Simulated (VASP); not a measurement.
## ScH3: relaxation of cell and atoms with PBE

ScH3:

```
Sc H
1.0
     3.36055    0.00000    0.00000
    -1.68028    2.91032    0.00000
     0.00000    0.00000    6.09751
Sc H
2 6
Direct
  0.33333 0.66667 0.25000
  0.66667 0.33333 0.75000
  0.00000 0.00000 0.25000
  0.33333 0.66667 0.59252
  0.33333 0.66667 0.90748
  0.00000 0.00000 0.75000
  0.66667 0.33333 0.40748
  0.66667 0.33333 0.09252
```

```
Program                : VASP 6.6.1
Task                   : relaxation of cell and atoms
Functional             : PBE
Potentials or basis    : VASP PAW PBE potentials, release 64 (Sc_sv, H)
Cutoff                 : 600 eV
k mesh                 : 12 × 12 × 6
Occupations            : gaussian, width 0.1 eV
Spin                   : no spin polarisation
Dipole correction      : no
Further INCAR settings : ALGO = Fast; EDIFF = 1e-07; IBRION = 2; EDIFFG = -0.001; NSW = 80; ISIF = 3
```

```
Relaxed volume                        : 7.48 Å³/atom
Relaxed cell                          : a = 3.364 Å, b = 3.364 Å, c = 6.103 Å, α = 90.00°, β = 90.00°, γ = 120.00°
Space group after relaxing (to 0.1 Å) : P6_3/mmc (No. 194)
Energy gained by relaxing             : 0.0 meV/atom
Ionic steps                           : 6
Pressure after relaxing               : 0.0 GPa
Band gap on the k mesh                : zero (bands 14 and 15 overlap by 1.69 eV)
```

Step by step:
| step | energy change (eV) | largest force (eV/Å) | pressure (GPa) | volume (Å³) |
| --- | --- | --- | --- | --- |
| 1 | 0.0000 | 0.0012 | 0.32 | 59.64 |
| 2 | -0.0002 | 0.0011 | 0.09 | 59.76 |
| 3 | -0.0002 | 0.0010 | 0.00 | 59.81 |
| 4 | -0.0002 | 0.0010 | 0.00 | 59.81 |
| 5 | -0.0002 | 0.0005 | 0.01 | 59.81 |
| 6 | -0.0002 | 0.0001 | 0.00 | 59.81 |

Final structure:
```yaml
crystal:
  lattice:
    - [3.36410, 0.00000, 0.00000]
    - [-1.68205, 2.91340, 0.00000]
    - [0.00000, 0.00000, 6.10269]
  atoms:
    - { symbol: Sc, position: [0.33333, 0.66667, 0.25000] }
    - { symbol: Sc, position: [0.66667, 0.33333, 0.75000] }
    - { symbol: H, position: [0.00000, 0.00000, 0.25000] }
    - { symbol: H, position: [0.33333, 0.66667, 0.59247] }
    - { symbol: H, position: [0.33333, 0.66667, 0.90753] }
    - { symbol: H, position: [0.00000, 0.00000, 0.75000] }
    - { symbol: H, position: [0.66667, 0.33333, 0.40753] }
    - { symbol: H, position: [0.66667, 0.33333, 0.09247] }
```

Levels at points of the mesh, in eV from the Fermi level:
```csv
k point,band 10,band 11,band 12,band 13,band 14,band 15,band 16,band 17,band 18,band 19
"(0.00, 0.00, 0.00)",-7.03,-5.10,-1.99,1.15,1.15,1.16,1.31,1.35,1.35,2.38
"(0.50, 0.00, 0.00)",-5.28,-4.65,-3.82,-3.54,-3.05,1.49,2.28,3.19,3.24,3.50
"(0.00, 0.00, 0.50)",-8.52,-3.51,-3.51,1.17,1.17,1.17,1.17,1.19,1.19,2.89
"(0.50, 0.00, 0.50)",-5.42,-4.71,-4.71,-3.37,-3.37,2.18,2.18,2.56,2.56,3.55
```

It took 8.6 min on 1 thread of Oxide Virtual Turin-like Processor (shared host), peak memory 0.23 GiB.
